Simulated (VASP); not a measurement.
# BP (v_hb.b) in VASP: single point with PBE+D3(BJ)

Aim: the single point of BP (v_hb.b) with PBE+D3(BJ).

Program: VASP 6.6.1. These are calculated values, not measurements. Logs are shortened: lines on timing, memory, paths and dates and some standing lists are left out, and cuts for length are marked.

## (1) The cell of the first run

The cell holds a slab with vacuum, 8 atoms: a = 6.411 Å, b = 6.411 Å, c = 21.160 Å, α = 90.00°, β = 90.00°, γ = 120.00°.

## (2) Single point, PBE+D3(BJ)

Input file INCAR:

```
SYSTEM = BP
PREC = Accurate ; ENCUT = 420
EDIFF = 1E-6 ; ISMEAR = 0
SIGMA = 0.04 ; LREAL = .FALSE.
LASPH = .TRUE. ; NELM = 120
ALGO = Normal ; ISIF = 2
LWAVE = .FALSE. ; LCHARG = .FALSE.
LDIPOL = .TRUE. ; IDIPOL = 3
DIPOL = 0.5 0.5 0.651 ; GGA = PE
IVDW = 12 ; NBANDS = 26
GGA_COMPAT = .FALSE. ; NELMDL = -8
```

Input file KPOINTS:

```
Automatic mesh
0
G
  6 6 1
  0 0 0
```

Input file POSCAR:

```
BP
1.0
    0.0000000000      6.4112808250      0.0000000000
   -5.5523320652     -3.2056404125      0.0000000000
    0.0000000000      0.0000000000     21.1600000000
B P
4 4
Direct
    0.1666666667      0.3333333333      0.6514445893
    0.1666094695      0.8333029076      0.6514445219
    0.6666388847      0.3333345196      0.6514651205
    0.6666365291      0.8333580156      0.6514427148
    0.3333587493      0.1664231135      0.6512268600
    0.3333004558      0.6666633631      0.6504863083
    0.8335494665      0.1669578336      0.6512071165
    0.8330100724      0.6666186529      0.6512557090
```

Potentials or basis: VASP PAW PBE potentials, release 64 (B, P).

Started as:

```bash
cat potpaw_PBE.64/B/POTCAR potpaw_PBE.64/P/POTCAR > POTCAR
mpirun -np 1 vasp_std > vasp.out
```

OUTCAR:

```text
SYSTEM = BP
   PREC = Accurate
   ENCUT = 420
   EDIFF = 1E-6
   ISMEAR = 0
   LREAL = .FALSE.
   LASPH = .TRUE.
   NELM = 120
   ISIF = 2
   GGA = PE
   IVDW = 12
   NELMDL = -8
 IVDW          = 12

 ion  position               nearest neighbor table
   1  0.167  0.333  0.651-   7 1.85   6 1.85   5 1.85
   2  0.167  0.833  0.651-   5 1.85   6 1.85   8 1.85
   3  0.667  0.333  0.651-   5 1.85   8 1.85   7 1.85
   4  0.667  0.833  0.651-   8 1.85   6 1.85   7 1.85
   5  0.333  0.166  0.651-   2 1.85   3 1.85   1 1.85
   6  0.333  0.667  0.650-   1 1.85   2 1.85   4 1.85
   7  0.834  0.167  0.651-   1 1.85   3 1.85   4 1.85
   8  0.833  0.667  0.651-   4 1.85   3 1.85   2 1.85

  LATTYP: Found a hexagonal cell.
 ALAT       =     6.4112808250
 C/A-ratio  =     3.3004325622

  Lattice vectors:

 A1 = (   0.0000000000,   6.4112808250,   0.0000000000)
 A2 = (  -5.5523320652,  -3.2056404125,   0.0000000000)
 A3 = (   0.0000000000,   0.0000000000,  21.1600000000)

Analysis of symmetry for initial positions (statically):
=====================================================================
 Subroutine PRICEL returns:
 Original cell was already a primitive cell.

 Routine SETGRP: Setting up the symmetry group for a
 hexagonal supercell.

 Subroutine GETGRP returns: Found  1 space group operations
 (whereof  1 operations were pure point group operations)
 out of a pool of 24 trial point group operations.

The static configuration has the point symmetry C_1 .

Analysis of symmetry for dynamics (positions and initial velocities):
=====================================================================
 Subroutine PRICEL returns:
 Original cell was already a primitive cell.

 Routine SETGRP: Setting up the symmetry group for a
 hexagonal supercell.

 Subroutine GETGRP returns: Found  1 space group operations
 (whereof  1 operations were pure point group operations)
 out of a pool of 24 trial point group operations.

The dynamic configuration has the point symmetry C_1 .

 Subroutine INISYM returns: Found  1 space group operations
 (whereof  1 operations are pure point group operations),
 and found     1 'primitive' translations

----------------------------------------------------------------------------------------

                                     Primitive cell

  volume of cell :     753.2444

  direct lattice vectors                    reciprocal lattice vectors
     0.000000000  6.411280825  0.000000000    -0.090052251  0.155975074  0.000000000
    -5.552332065 -3.205640413  0.000000000    -0.180104502  0.000000000  0.000000000
     0.000000000  0.000000000 21.160000000     0.000000000  0.000000000  0.047258979

  length of vectors
     6.411280825  6.411280825 21.160000000     0.180104502  0.180104502  0.047258979

  position of ions in fractional coordinates (direct lattice)
     0.166666667  0.333333333  0.651444589
     0.166609470  0.833302908  0.651444522
     0.666638885  0.333334520  0.651465120
     0.666636529  0.833358016  0.651442715
     0.333358749  0.166423114  0.651226860
     0.333300456  0.666663363  0.650486308
     0.833549467  0.166957834  0.651207116
     0.833010072  0.666618653  0.651255709

  ion indices of the primitive-cell ions
   primitive index   ion index
                 1           1
                 2           2
                 3           3
                 4           4
                 5           5
                 6           6
                 7           7
                 8           8

----------------------------------------------------------------------------------------

 KPOINTS: Automatic mesh

Automatic generation of k-mesh.
 Grid dimensions read from file:
 generate k-points for:    6    6    1

 Generating k-lattice:

  Cartesian coordinates                     Fractional coordinates (reciprocal lattice)
    -0.015008708  0.025995846  0.000000000     0.166666667  0.000000000  0.000000000
    -0.030017417  0.000000000  0.000000000     0.000000000  0.166666667  0.000000000
     0.000000000  0.000000000  0.047258979     0.000000000  0.000000000  1.000000000

  Length of vectors
     0.030017417  0.030017417  0.047258979

  Shift w.r.t. Gamma in fractional coordinates (k-lattice)
     0.000000000  0.000000000  0.000000000

 Subroutine IBZKPT returns following result:
 ===========================================

 Found     20 irreducible k-points:

 Following reciprocal coordinates:
            Coordinates               Weight
  0.000000  0.000000  0.000000      1.000000
  0.166667  0.000000  0.000000      2.000000
  0.000000  0.166667  0.000000      2.000000
 -0.166667  0.166667  0.000000      2.000000
  0.333333  0.000000  0.000000      2.000000
  0.000000  0.333333  0.000000      2.000000
[... 12 lines left out ...]
  0.500000 -0.166667  0.000000      2.000000
  0.333333  0.333333  0.000000      2.000000
   k-points           NKPTS =     20   k-points in BZ     NKDIM =     20   number of bands    NBANDS=     26
   number of dos      NEDOS =    301   number of ions     NIONS =      8
   total plane-waves  NPLWV = 331776
   dimension x,y,z NGX =    48 NGY =   48 NGZ =  144
   dimension x,y,z NGXF=    96 NGYF=   96 NGZF=  288
   ions per type =               4   4
   NGX,Y,Z   is equivalent  to a cutoff of  12.45, 12.45, 11.31 a.u.
   NGXF,Y,Z  is equivalent  to a cutoff of  24.89, 24.89, 22.63 a.u.
 SYSTEM =  BP
   PREC   = accura    normal or accurate (medium, high low for compatibility)
   ISTART =      0    job   : 0-new  1-cont  2-samecut
   ICHARG =      2    charge: 1-file 2-atom 10-const
   ISPIN  =      1    spin polarized calculation?
   LNONCOLLINEAR =      F non collinear calculations
   LSORBIT =      F    spin-orbit coupling
   LASPH  =      T    aspherical Exc in radial PAW
   ENCUT  =  420.0 eV  30.87 Ry    5.56 a.u.  10.71 10.71 35.36*2*pi/ulx,y,z
   NELM   =    120;   NELMIN=  2; NELMDL= -8     # of ELM steps
   EDIFF  = 0.1E-05   stopping-criterion for ELM
   LREAL  =      F    real-space projection
   EDIFFG = 0.1E-04   stopping-criterion for IOM
   NSW    =      0    number of steps for IOM
   IBRION =     -1    ionic relax: 0-MD 1-quasi-New 2-CG
   NFREE  =      0    steps in history (QN), initial steepest desc. (CG)
   ISIF   =      2    stress and relaxation
   ISYM   =      2    0-nonsym 1-usesym 2-fastsym
   POTIM  = 0.5000    time-step for ionic-motion
   TEBEG  =    0.0;   TEEND  =   0.0 temperature during run
   PSTRESS=    0.0 pullay stress
   NELECT =      32.0000    total number of electrons
   NUPDOWN=      -1.0000    fix difference up-down
   EMIN   =  10.00;   EMAX   =-10.00  energy-range for DOS
   EFERMI =   0.00;   METHOD = LEGACY
   ISMEAR =     0;   SIGMA  =   0.04  broadening in eV -4-tet -1-fermi 0-gaus
   EFERMI_NEDOS =   21; number of points for ismear=-14 and -15
   IALGO  =     38    algorithm
   IMIX   =      4    mixing-type and parameters
     AMIX     =   0.40;   BMIX     =  1.00
     AMIX_MAG =   1.60;   BMIX_MAG =  1.00
  volume/ion in A,a.u.               =      94.16       635.39
  Fermi-wavevector in a.u.,A,eV,Ry     =   0.571232  1.079473  4.439669  0.326306
  Thomas-Fermi vector in A             =   1.611611
   LORBIT       =      0    0 simple, 1 ext, 2 COOP (PROOUT), +10 PAW based schemes
   GGA     = PE    functional components
   LHFCALC =     F    Hartree Fock is set to
   AEXX    =    0.0000 exact exchange contribution
   IVDW    =    12    specifies the selected vdW correction
   LEPSILON=     F    determine dielectric tensor
   LRPA    =     F    only Hartree local field effects (RPA)
 non-spin polarized calculation
 Gauss-broadening in eV      SIGMA  =   0.04
  energy-cutoff  :      420.00
  volume of cell :      753.24
 maximum number of plane-waves:     14807
 NGX is ok and might be reduce to    48
   NGX = 21   NGY = 21   NGZ = 71

 dipolmoment           0.000000      0.000000     -0.000001 electrons x Angstroem

 number of electron      32.0000004 magnetization

 dipolmoment           0.000000      0.000000      0.000706 electrons x Angstroem

 Free energy of the ion-electron system (eV)
  ---------------------------------------------------
  ext. energy  EPLUGINS =         0.00000000
  ---------------------------------------------------
  free energy    TOTEN  =       -48.68207968 eV

  energy without entropy =      -48.68207968  energy(sigma->0) =      -48.68207968

 E-fermi :  -3.4139     XC(G=0):  -2.0330

 val. band max:       -3.5968711040   @ k =   0.3333   0.3333   0.0000
 cond. band min:      -2.6964159720   @ k =   0.3333   0.3333   0.0000
 fundamental gap:      0.9004551320
 Fermi energy:        -3.4139145648

 k-point     1 :       0.0000    0.0000    0.0000
  band No.  band energies     occupation
      1     -17.3032      2.00000
      2     -14.4979      2.00000
      3     -14.4978      2.00000
      4     -14.4977      2.00000
      5     -11.9278      2.00000
      6     -11.9272      2.00000
[... 18 lines left out ...]
     25       1.0916      0.00000
     26       1.2977      0.00000

 k-point     2 :       0.1667    0.0000    0.0000
  band No.  band energies     occupation
      1     -17.1971      2.00000
      2     -14.9291      2.00000
      3     -14.5599      2.00000
      4     -14.5560      2.00000
      5     -11.7068      2.00000
      6     -11.7025      2.00000
[... 18 lines left out ...]
     25       1.4302      0.00000
[... 492 lines left out ...]
     25       2.1498      0.00000
     26       2.2718      0.00000

 k-point    20 :       0.3333    0.3333    0.0000
  band No.  band energies     occupation
      1     -16.0672      2.00000
      2     -16.0657      2.00000
      3     -16.0652      2.00000
      4     -13.8518      2.00000
      5     -11.5062      2.00000
      6      -9.8732      2.00000
[... 18 lines left out ...]
     25       1.8144      0.00000
     26       1.8159      0.00000

------------------------ aborting loop because EDIFF is reached ----------------------------------------

 vacuum level on the upper side and lower side of the slab       (xc-potential included)        -0.134        -0.138

 Edisp (eV)   -1.02921

 E8    (eV) :    -0.4047

  FORCE on cell =-STRESS in cart. coord.  units (eV):
  Direction    XX          YY          ZZ          XY          YZ          ZX
  --------------------------------------------------------------------------------------
  -------------------------------------------------------------------------------------
  Total      -0.16818    -0.16813    -0.02127    -0.00003     0.00003    -0.00002
  in kB      -0.35773    -0.35763    -0.04525    -0.00006     0.00006    -0.00004
  external pressure =       -0.25 kB  Pullay stress =        0.00 kB

 VOLUME and BASIS-vectors are now :
 -----------------------------------------------------------------------------
  energy-cutoff  :      420.00
  volume of cell :      753.24
      direct lattice vectors                 reciprocal lattice vectors
     0.000000000  6.411280825  0.000000000    -0.090052251  0.155975074  0.000000000
    -5.552332065 -3.205640413  0.000000000    -0.180104502  0.000000000  0.000000000
     0.000000000  0.000000000 21.160000000     0.000000000  0.000000000  0.047258979

 POSITION                                       TOTAL-FORCE (eV/Angst)
 -----------------------------------------------------------------------------------
     -1.85078      0.00000     13.78457         0.000062      0.032593     -0.024228
     -4.62677     -1.60309     13.78457         0.027815     -0.016033     -0.023687
     -1.85078      3.20546     13.78500         0.000110      0.000515     -0.017722
     -4.62708      1.60255     13.78453        -0.028133     -0.017063     -0.023754
     -0.92404      1.60376     13.77996        -0.031873     -0.030782      0.015247
     -3.70154     -0.00020     13.76429        -0.000275      0.000485      0.044048
     -0.92701      4.80891     13.77954         0.042034     -0.013042      0.016001
     -3.70129      3.20372     13.78057        -0.009741      0.043328      0.014095
 -----------------------------------------------------------------------------------
    total drift:                                0.000000      0.000008     -0.000112

  FREE ENERGIE OF THE ION-ELECTRON SYSTEM (eV)
  ---------------------------------------------------
  free  energy   TOTEN  =       -49.7112916338 eV

  energy  without entropy=      -49.7112916338  energy(sigma->0) =      -49.71129163

 vacuum level on the upper side and lower side of the slab         1.440         1.436
```

Run time: 10 min. Hardware: 1 thread of AMD EPYC 7R13 (Zen 3), shared host; peak memory 0.74 GiB.

Results:

```yaml
Free_energy: -49.7113 eV
Largest_force: 0.047 eV/Å
Band_gap_on_the_k_mesh: 0.90 eV
Dispersion_energy_per_atom: -0.129 eV
```

Forces in eV/Å, atoms in the order of the input:
```
B    0.000  0.033 -0.024
B    0.028 -0.016 -0.024
B    0.000  0.001 -0.018
B   -0.028 -0.017 -0.024
P   -0.032 -0.031  0.015
P    0.000  0.000  0.044
P    0.042 -0.013  0.016
P   -0.010  0.043  0.014
```

Levels at points of the mesh, in eV from the valence-band top:
| k point | band 13 | band 14 | band 15 | band 16 | band 17 | band 18 | band 19 | band 20 |
| --- | --- | --- | --- | --- | --- | --- | --- | --- |
| (0.00, 0.00, 0.00) | -1.64 | -1.06 | -1.06 | -1.06 | 1.47 | 1.47 | 1.47 | 2.87 |
| (0.50, 0.00, 0.00) | -2.84 | -2.84 | -1.29 | -1.28 | 2.26 | 2.26 | 3.57 | 3.57 |
| (0.00, 0.50, 0.00) | -2.84 | -2.84 | -1.29 | -1.28 | 2.26 | 2.26 | 3.57 | 3.57 |
| (0.50, 0.50, 0.00) | -2.84 | -2.84 | -1.29 | -1.28 | 2.26 | 2.26 | 3.57 | 3.57 |
